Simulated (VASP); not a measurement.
## KLaMgWO6: single point with PBE0

Crystal: KLaMgWO6.

```
K La Mg W O
1.0
     0.00000    3.94765    3.94765
     3.94765    0.00000    3.94765
     3.94765    3.94765    0.00000
K La Mg W O
1 1 1 1 6
Direct
  0.75000 0.75000 0.75000
  0.25000 0.25000 0.25000
  0.00000 0.00000 0.00000
  0.50000 0.50000 0.50000
  0.74205 0.25795 0.25795
  0.25795 0.74205 0.74205
  0.74205 0.74205 0.25795
  0.25795 0.25795 0.74205
  0.25795 0.74205 0.25795
  0.74205 0.25795 0.74205
```

| Quantity | Value |
| --- | --- |
| Program | VASP 6.6.1 |
| Task | single point |
| Functional | PBE0 |
| Potentials or basis | VASP PAW PBE potentials, release 64 (K_sv, La, Mg, W_sv, O) |
| Cutoff | 520 eV |
| k mesh | 4 × 4 × 4 |
| Occupations | gaussian, width 0.01 eV |
| Spin | no spin polarisation |
| Dipole correction | no |
| Grid for exact exchange (PRECFOCK) | Fast |
| Further INCAR settings | ALGO = Normal; EDIFF = 1e-07; NBANDS = 47 |
| Share of exact exchange | 0.25 |

| Quantity | Value |
| --- | --- |
| Pressure | -0.7 GPa |
| Largest force | 0.161 eV/Å |
| Band gap on the k mesh | 4.91 eV (least direct gap 4.97 eV) |

Forces in eV/Å, atoms in the order of the input:
```
K    0.000  0.000  0.000
La   0.000  0.000  0.000
Mg   0.000  0.000  0.000
W    0.000  0.000  0.000
O    0.161  0.000  0.000
O   -0.161  0.000  0.000
O    0.000  0.000 -0.161
O    0.000  0.000  0.161
O    0.000  0.161  0.000
O    0.000 -0.161  0.000
```

Levels at points of the mesh, in eV from the valence-band top:
```csv
k point,band 32,band 33,band 34,band 35,band 36,band 37,band 38,band 39,band 40,band 41
"(0.00, 0.00, 0.00)",-0.53,-0.53,0.00,0.00,0.00,5.05,5.05,5.05,6.61,6.61
"(0.50, 0.00, 0.00)",-0.89,-0.89,-0.65,-0.65,-0.41,5.55,5.56,5.56,7.20,7.20
"(0.50, 0.50, 0.00)",-1.51,-1.51,-0.87,-0.87,-0.05,4.91,6.36,6.36,7.16,7.22
```

Wall time 59 min on 4 MPI ranks on Intel(R) Xeon(R) Platinum 8488C (Sapphire Rapids) (shared host), peak memory 0.33 GiB a rank.

Caveat: the PAW data sets were made with another functional, which shifts forces and pressure a little; spin-orbit coupling is left out, which moves the levels of the heavy elements. A k mesh can miss the band edges.
